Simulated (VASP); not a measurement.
# MoS2 in VASP: notebook, part 2 of 3

VASP 6.6.1. The steps go on from the part before.

**3. Single point, PBE+D3(BJ) (layers slid over each other)**

Contents of INCAR:

```
SYSTEM = MoS2
ALGO = Normal ; DIPOL = 0.5 0.5 0.389
EDIFF = 1E-6 ; ENCUT = 400
GGA = PE ; GGA_COMPAT = .False.
IDIPOL = 3 ; ISIF = 2
ISMEAR = 0 ; IVDW = 12
LASPH = .True. ; LCHARG = .True.
LDIPOL = .True. ; LELF = .True.
LREAL = .False. ; LVACPOTAV = .True.
LVHAR = .True. ; LWAVE = .False.
NBANDS = 35 ; NELM = 120
NELMDL = -8 ; PREC = Accurate
SIGMA = 0.05
```

Contents of KPOINTS:

```
k-points
0
Gamma
  9 9 1
  0 0 0
```

Contents of POSCAR:

```
MoS2
1.0
    3.1540344390      0.0000000000      0.0000000000
   -1.5770172195      2.7314739486      0.0000000000
    0.0000000000      0.0000000000     23.7698274688
Mo S
2 4
Direct
    0.0000000000      0.0000000000      0.2552587677
    1.0000000000      2.0000000000      0.5234522892
    0.3333333333      0.6666666667      0.3212018995
    0.3333333333      0.6666666667      0.1893156358
    0.6666666667      1.3333333333      0.5893954210
    0.6666666667      1.3333333333      0.4575091573
```

Potentials or basis: VASP PAW PBE potentials, release 64 (Mo_sv, S).

The run is started by

```
$ cat potpaw_PBE.64/Mo_sv/POTCAR potpaw_PBE.64/S/POTCAR > POTCAR
$ mpirun -np 1 vasp_std > vasp.out
```

OUTCAR:

```text
SYSTEM = MoS2
   EDIFF = 1E-6
   ENCUT = 400
   GGA = PE
   ISIF = 2
   ISMEAR = 0
   IVDW = 12
   LASPH = .True.
   LREAL = .False.
   NELM = 120
   NELMDL = -8
   PREC = Accurate
 IVDW          = 12

 ion  position               nearest neighbor table
   1  0.000  0.000  0.255-   3 2.40   3 2.40   3 2.40   4 2.40   4 2.40   4 2.40
   2  0.000  0.000  0.523-   5 2.40   5 2.40   5 2.40   6 2.40   6 2.40   6 2.40
   3  0.333  0.667  0.321-   1 2.40   1 2.40   1 2.40
   4  0.333  0.667  0.189-   1 2.40   1 2.40   1 2.40
   5  0.667  0.333  0.589-   2 2.40   2 2.40   2 2.40
   6  0.667  0.333  0.458-   2 2.40   2 2.40   2 2.40

  LATTYP: Found a hexagonal cell.
 ALAT       =     3.1540344390
 C/A-ratio  =     7.5363246434

  Lattice vectors:

 A1 = (   3.1540344390,   0.0000000000,   0.0000000000)
 A2 = (  -1.5770172195,   2.7314739486,   0.0000000000)
 A3 = (   0.0000000000,   0.0000000000,  23.7698274688)

Analysis of symmetry for initial positions (statically):
=====================================================================
 Subroutine PRICEL returns:
 Original cell was already a primitive cell.

 Routine SETGRP: Setting up the symmetry group for a
 hexagonal supercell.

 Subroutine GETGRP returns: Found 12 space group operations
 (whereof  6 operations were pure point group operations)
 out of a pool of 24 trial point group operations.

The static configuration has the point symmetry C_3v.
 The point group associated with its full space group is D_3d.

Analysis of symmetry for dynamics (positions and initial velocities):
=====================================================================
 Subroutine PRICEL returns:
 Original cell was already a primitive cell.

 Routine SETGRP: Setting up the symmetry group for a
 hexagonal supercell.

 Subroutine GETGRP returns: Found 12 space group operations
 (whereof  6 operations were pure point group operations)
 out of a pool of 24 trial point group operations.

The dynamic configuration has the point symmetry C_3v.
 The point group associated with its full space group is D_3d.

 Subroutine INISYM returns: Found 12 space group operations
 (whereof  6 operations are pure point group operations),
 and found     1 'primitive' translations

----------------------------------------------------------------------------------------

                                     Primitive cell

  volume of cell :     204.7809

  direct lattice vectors                    reciprocal lattice vectors
     3.154034439  0.000000000  0.000000000     0.317054243  0.183051352  0.000000000
    -1.577017220  2.731473949  0.000000000     0.000000000  0.366102705  0.000000000
     0.000000000  0.000000000 23.769827469     0.000000000  0.000000000  0.042070141

  length of vectors
     3.154034439  3.154034439 23.769827469     0.366102705  0.366102705  0.042070141

  position of ions in fractional coordinates (direct lattice)
     0.000000000  0.000000000  0.255258768
     0.000000000  0.000000000  0.523452289
     0.333333333  0.666666667  0.321201899
     0.333333333  0.666666667  0.189315636
     0.666666667  0.333333333  0.589395421
     0.666666667  0.333333333  0.457509157

  ion indices of the primitive-cell ions
   primitive index   ion index
                 1           1
                 2           2
[... 43 lines left out ...]
  0.333333  0.222222  0.000000     12.000000
  0.333333  0.333333  0.000000      2.000000
   k-points           NKPTS =     12   k-points in BZ     NKDIM =     12   number of bands    NBANDS=     35
   number of dos      NEDOS =    301   number of ions     NIONS =      6
   total plane-waves  NPLWV =  92160
   dimension x,y,z NGX =    24 NGY =   24 NGZ =  160
   dimension x,y,z NGXF=    48 NGYF=   48 NGZF=  320
   ions per type =               2   4
   NGX,Y,Z   is equivalent  to a cutoff of  12.65, 12.65, 11.19 a.u.
   NGXF,Y,Z  is equivalent  to a cutoff of  25.30, 25.30, 22.38 a.u.
 SYSTEM =  MoS2
   PREC   = accura    normal or accurate (medium, high low for compatibility)
   ISTART =      0    job   : 0-new  1-cont  2-samecut
   ICHARG =      2    charge: 1-file 2-atom 10-const
   ISPIN  =      1    spin polarized calculation?
   LNONCOLLINEAR =      F non collinear calculations
   LSORBIT =      F    spin-orbit coupling
   LASPH  =      T    aspherical Exc in radial PAW
   ENCUT  =  400.0 eV  29.40 Ry    5.42 a.u.   5.14  5.14 38.76*2*pi/ulx,y,z
   NELM   =    120;   NELMIN=  2; NELMDL= -8     # of ELM steps
   EDIFF  = 0.1E-05   stopping-criterion for ELM
   LREAL  =      F    real-space projection
   EDIFFG = 0.1E-04   stopping-criterion for IOM
   NSW    =      0    number of steps for IOM
   IBRION =     -1    ionic relax: 0-MD 1-quasi-New 2-CG
   NFREE  =      0    steps in history (QN), initial steepest desc. (CG)
   ISIF   =      2    stress and relaxation
   ISYM   =      2    0-nonsym 1-usesym 2-fastsym
   POTIM  = 0.5000    time-step for ionic-motion
   TEBEG  =    0.0;   TEEND  =   0.0 temperature during run
   PSTRESS=    0.0 pullay stress
   NELECT =      52.0000    total number of electrons
   NUPDOWN=      -1.0000    fix difference up-down
   EMIN   =  10.00;   EMAX   =-10.00  energy-range for DOS
   EFERMI =   0.00;   METHOD = LEGACY
   ISMEAR =     0;   SIGMA  =   0.05  broadening in eV -4-tet -1-fermi 0-gaus
   EFERMI_NEDOS =   21; number of points for ismear=-14 and -15
   IALGO  =     38    algorithm
   IMIX   =      4    mixing-type and parameters
     AMIX     =   0.40;   BMIX     =  1.00
     AMIX_MAG =   1.60;   BMIX_MAG =  1.00
  volume/ion in A,a.u.               =      34.13       230.32
  Fermi-wavevector in a.u.,A,eV,Ry     =   1.036683  1.959047 14.622348  1.074712
  Thomas-Fermi vector in A             =   2.171086
   LORBIT       =      0    0 simple, 1 ext, 2 COOP (PROOUT), +10 PAW based schemes
   GGA     = PE    functional components
   LHFCALC =     F    Hartree Fock is set to
   AEXX    =    0.0000 exact exchange contribution
   IVDW    =    12    specifies the selected vdW correction
   LEPSILON=     F    determine dielectric tensor
   LRPA    =     F    only Hartree local field effects (RPA)
 non-spin polarized calculation
 Gauss-broadening in eV      SIGMA  =   0.05
  energy-cutoff  :      400.00
  volume of cell :      204.78
 maximum number of plane-waves:      3743
 NGX is ok and might be reduce to    24
   NGX = 11   NGY = 11   NGZ = 77

 dipolmoment           0.000000      0.000000      0.000119 electrons x Angstroem

 number of electron      52.0000004 magnetization

 dipolmoment           0.000000      0.000000     -0.000002 electrons x Angstroem

 Free energy of the ion-electron system (eV)
  ---------------------------------------------------
  ext. energy  EPLUGINS =         0.00000000
  ---------------------------------------------------
  free energy    TOTEN  =       -43.64928663 eV

  energy without entropy =      -43.64928663  energy(sigma->0) =      -43.64928663

 E-fermi :   1.4768     XC(G=0):  -6.0937

 val. band max:        1.0677296506   @ k =   0.0000   0.0000   0.0000
 cond. band min:       2.5363367646   @ k =   0.3333   0.3333   0.0000
 fundamental gap:      1.4686071140
 Fermi energy:         1.4767576195

 k-point     1 :       0.0000    0.0000    0.0000
  band No.  band energies     occupation
      1     -60.0683      2.00000
      2     -60.0682      2.00000
      3     -34.2324      2.00000
      4     -34.2322      2.00000
      5     -33.9926      2.00000
      6     -33.9926      2.00000
[... 445 lines left out ...]
     34       5.7762      0.00000
     35       7.8054      0.00000

------------------------ aborting loop because EDIFF is reached ----------------------------------------

 Edisp (eV)   -2.18950

 E8    (eV) :    -0.9141

  FORCE on cell =-STRESS in cart. coord.  units (eV):
  Direction    XX          YY          ZZ          XY          YZ          ZX
  --------------------------------------------------------------------------------------
  -------------------------------------------------------------------------------------
  Total      -0.38676    -0.38676    -0.78897     0.00000    -0.00000     0.00000
  in kB      -3.02598    -3.02598    -6.17277     0.00000    -0.00000     0.00000
  external pressure =       -4.07 kB  Pullay stress =        0.00 kB

 VOLUME and BASIS-vectors are now :
 -----------------------------------------------------------------------------
  energy-cutoff  :      400.00
  volume of cell :      204.78
      direct lattice vectors                 reciprocal lattice vectors
     3.154034439  0.000000000  0.000000000     0.317054243  0.183051352  0.000000000
    -1.577017220  2.731473949  0.000000000     0.000000000  0.366102705  0.000000000
     0.000000000  0.000000000 23.769827469     0.000000000  0.000000000  0.042070141

 POSITION                                       TOTAL-FORCE (eV/Angst)
 -----------------------------------------------------------------------------------
      0.00000      0.00000      6.06746         0.000000     -0.000000      0.055440
      0.00000      0.00000     12.44237        -0.000000      0.000000     -0.055440
     -0.00000      1.82098      7.63491        -0.000000     -0.000000      0.008506
     -0.00000      1.82098      4.50000        -0.000000      0.000000      0.014747
      1.57702      0.91049     14.00983         0.000000     -0.000000     -0.014747
      1.57702      0.91049     10.87491         0.000000      0.000000     -0.008506
 -----------------------------------------------------------------------------------
    total drift:                                0.000000     -0.000000     -0.000018

  FREE ENERGIE OF THE ION-ELECTRON SYSTEM (eV)
  ---------------------------------------------------
  free  energy   TOTEN  =       -45.8387831102 eV

  energy  without entropy=      -45.8387831102  energy(sigma->0) =      -45.83878311

 vacuum level on the upper side and lower side of the slab         6.656         6.656
```

Run time: 4.2 min. Hardware: 1 thread of Intel Xeon 8259CL, shared host; peak memory 0.3 GiB.

What came out:

```
Free energy                : -45.8388 eV
Largest force              : 0.055 eV/Å
Band gap on the k mesh     : 1.47 eV (least direct gap 1.77 eV)
Dispersion energy per atom : -0.365 eV
```

Forces on the atoms (eV/Å):
```
Mo   0.000  0.000  0.055
Mo   0.000  0.000 -0.055
S    0.000  0.000  0.009
S    0.000  0.000  0.015
S    0.000  0.000 -0.015
S    0.000  0.000 -0.009
```

Caveat: the cell differs from its parent crystal (layers slid over each other).

**4. Single point, PBE+D3(BJ) (layers slid over each other)**

Contents of INCAR:

```
PREC     = Accurate       # precision mode
ENCUT    = 400            # plane-wave cutoff, eV
EDIFF    = 1E-6           # SCF threshold, eV
ISMEAR   = 0              # smearing method
SIGMA    = 0.05           # smearing width, eV
LREAL    = F              # projectors in reciprocal space
LASPH    = T              # aspherical terms in the spheres
NELM     = 120            # most SCF steps
ALGO     = Normal         # electronic algorithm
ISIF     = 2              # what is computed and relaxed
LWAVE    = F              # write WAVECAR
LCHARG   = T              # write CHGCAR
LDIPOL   = T            
IDIPOL   = 3            
DIPOL    = 0.5 0.5 0.389
GGA      = PE             # functional
IVDW     = 12             # dispersion correction
LELF     = T              # ELF
LVHAR    = T            
LVACPOTAV= T            
NBANDS   = 35             # bands
GGA_COMPAT= F            
NELMDL   = -8
```

Contents of KPOINTS:

```
regular mesh
0
Gamma
  9 9 1
```

Contents of POSCAR:

```
MoS2
1.0
    3.1540344390      0.0000000000      0.0000000000
   -1.5770172195      2.7314739486      0.0000000000
    0.0000000000      0.0000000000     23.7698274688
Mo S
2 4
Direct
    0.0000000000      0.0000000000      0.2552587677
    1.3333333333      1.6666666667      0.5234522892
    0.3333333333      0.6666666667      0.3212018995
    0.3333333333      0.6666666667      0.1893156358
    1.0000000000      1.0000000000      0.5893954210
    1.0000000000      1.0000000000      0.4575091573
```

The run is started by

```
$ cat potpaw_PBE.64/Mo_sv/POTCAR potpaw_PBE.64/S/POTCAR > POTCAR
$ mpirun -np 1 vasp_std > vasp.out
```

Wall time 3.8 min (1 thread of Intel Xeon 8259CL, shared host); peak memory 0.29 GiB.

Results (log left out):

```
Free energy                : -45.8506 eV
Largest force              : 0.041 eV/Å
Band gap on the k mesh     : 1.48 eV (least direct gap 1.75 eV)
Dispersion energy per atom : -0.365 eV
```

Forces on the atoms (eV/Å):
```
Mo   0.000  0.000  0.040
Mo   0.000  0.000 -0.040
S    0.000  0.000  0.041
S    0.000  0.000  0.020
S    0.000  0.000 -0.020
S    0.000  0.000 -0.041
```

Levels at points of the mesh, in eV from the valence-band top:
```
           k point  band 22  band 23  band 24  band 25  band 26  band 27  band 28  band 29  band 30  band 31
(0.00, 0.00, 0.00)    -1.74    -1.74    -1.73    -0.55     0.00     2.53     2.53     2.54     2.54     2.74
```

Caveat: the cell differs from its parent crystal (layers slid over each other).

(Continued in part 3 of 3.)
